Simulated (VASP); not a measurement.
YN, 2 atoms in the cell. Symmetry: F-43m, No. 216, cubic system. Conventional cell: a = 5.067 Å, b = 5.067 Å, c = 5.067 Å, α = 90.00°, β = 90.00°, γ = 90.00°. Y (site symmetry -43m) has 4 N at 2.19 Å within 2.9 Å. N (site symmetry -43m) has 4 Y at 2.19 Å within 2.9 Å. 

* Program: VASP 6.6.1
* Task: single point
* Functional: B3LYP
* Potentials or basis: VASP PAW PBE potentials, release 64 (Y_sv, N)
* Cutoff: 520 eV
* k mesh: 2 × 2 × 2
* Occupations: gaussian, width 0.1 eV
* Spin: no spin polarisation
* Dipole correction: no
* Grid for exact exchange (PRECFOCK): Normal
* Further INCAR settings: ALGO = Normal; EDIFF = 1e-06; NBANDS = 15
* Share of exact exchange: 0.2

Potentials or basis: VASP PAW PBE potentials, release 64 (Y_sv, N).

Launch:

```sh
$ cat potpaw_PBE.64/Y_sv/POTCAR potpaw_PBE.64/N/POTCAR > POTCAR
$ cp INCAR.step1 INCAR
$ mpirun -np 1 vasp_std > vasp.out
$ cp INCAR.step2 INCAR
$ mpirun -np 1 vasp_std > vasp.out
```

Hardware: 1 thread of AMD EPYC 7R43 64-Core Processor (Zen 3), on a shared host.

Task: How long does it take, and how much memory?

Result: Wall time 54 s on 1 thread of AMD EPYC 7R43 64-Core Processor (Zen 3), with other jobs on the host, peak memory 0.13 GiB. Counts: k points 3.
